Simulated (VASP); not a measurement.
The system is HfSnO4.

```xyz
6
Lattice="4.9602 0.0000 0.0000 0.0000 3.3575 0.0000 0.0000 0.0000 5.0416" Properties=species:S:1:pos:R:3 pbc="T T T"
Hf    0.0000    0.0000    0.0000
Sn    2.4801    1.6787    2.5208
O     1.4477    0.0000    1.6186
O     3.9278    1.6787    0.9022
O     1.0324    1.6787    4.1394
O     3.5126    0.0000    3.4231
```

| Quantity | Value |
| --- | --- |
| Program | VASP 6.6.1 |
| Task | relaxation of cell and atoms |
| Functional | PBE |
| Potentials or basis | VASP PAW PBE potentials, release 64 (Hf_pv, Sn_d, O) |
| Cutoff | 600 eV |
| k mesh | 4 × 6 × 4 |
| Occupations | gaussian, width 0.1 eV |
| Spin | no spin polarisation |

At the start: pressure -16.7 GPa; volume 13.99 Å³/atom.

Q: How do energy, volume and symmetry change on relaxing?

A: Over 21 steps the energy falls by 84.2 meV/atom and the volume is 12.66 Å³/atom (-9.5 %); space group P2/m (No. 10, to 0.1 Å) before, Cmmm (No. 65, to 0.1 Å).

Step by step:
```tsv
step	energy change (eV)	largest force (eV/Å)	pressure (GPa)	volume (Å³)
1	0.0000	0.6810	-16.66	83.96
2	0.3971	2.1871	33.49	67.47
3	-0.4823	0.2658	-0.82	76.29
4	-0.4828	0.2920	-0.30	76.10
5	-0.4827	0.3138	0.13	75.95
6	-0.4898	0.0927	0.32	75.70
7	-0.4900	0.0960	0.37	75.65
8	-0.4915	0.0929	-0.31	75.92
9	-0.4917	0.1020	-0.72	76.08
10	-0.4924	0.1057	-0.68	76.08
11	-0.4943	0.1194	-0.56	76.08
12	-0.4970	0.1524	-0.34	76.09
13	-0.4976	0.2861	0.06	76.09
14	-0.4981	0.2161	-0.10	76.09
15	-0.4997	0.1823	-0.06	76.07
16	-0.5031	0.0809	0.03	76.03
17	-0.5027	0.2007	0.18	75.93
18	-0.5041	0.0830	0.11	75.98
19	-0.5047	0.0580	-0.03	76.01
20	-0.5050	0.0469	-0.23	76.05
21	-0.5052	0.0183	0.01	75.97
```

Final structure:
```yaml
crystal:
  lattice:
    - [4.84658, 0.00000, 0.01628]
    - [0.00000, 3.22262, 0.00000]
    - [0.01676, 0.00000, 4.86385]
  atoms:
    - { symbol: Hf, position: [0.00000, 0.00000, 0.00000] }
    - { symbol: Sn, position: [0.50000, 0.50000, 0.50000] }
    - { symbol: O, position: [0.30363, 0.00000, 0.30578] }
    - { symbol: O, position: [0.80581, 0.50000, 0.19298] }
    - { symbol: O, position: [0.19419, 0.50000, 0.80702] }
    - { symbol: O, position: [0.69637, 0.00000, 0.69422] }
```

Timing: the PBE cell relaxation behind this (6 atoms in its input) needed 30 min on one MPI rank of AMD EPYC 9755. The command was `mpirun -np 1 vasp_std > vasp.out`. The host was shared, so the time is rough.
